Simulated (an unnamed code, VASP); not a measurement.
# One calculation of BaZrO3, two programs

```
CELL_PARAMETERS angstrom
4.22717 0.00000 0.00000
0.00000 4.14263 0.00000
0.00000 0.00000 4.22717
ATOMIC_POSITIONS crystal
Ba 0.00000 0.00000 0.00000
Zr 0.50000 0.50000 0.50000
O 0.00000 0.50000 0.50000
O 0.50000 0.50000 0.00000
O 0.50000 0.00000 0.50000
```

Change from the starting cell: strain e2 = -0.02, atoms carried along.

Alike in both runs: task single point; functional PBE; k mesh 6 × 6 × 6; occupations gaussian, width 0.05 eV; non-collinear spin, spin-orbit coupling.

|  | VASP | unnamed code |
| --- | --- | --- |
| version | VASP 6.6.1 | unnamed code |
| potentials or method | VASP PAW PBE potentials, release 64 (Ba_sv, Zr_sv, O) | plane waves, PAW |
| plane-wave cutoff (eV) | 520 | 420 |
| valence electrons in the cell | 40 | 40 |

```csv
,VASP,unnamed code,unnamed code less VASP
pressure (GPa),4.3,3.3,-1.03
"traceless stress, the component that is largest in VASP (GPa)",3.28,3.22,-0.064
```

How long it took:

- unnamed code: 19 s of wall time on 4 threads of an Arm Neoverse N1, started by `dft run input.yaml --threads 4 --pin off --max-ram 7168MiB --backend cpu --events-out ev --progress --plain --runs-dir out`.

Each time is that of a single run on a host shared with other jobs, which can slow it. A time includes anything else that the run computed. The unnamed code was a development build. These times show the scale of the cost.
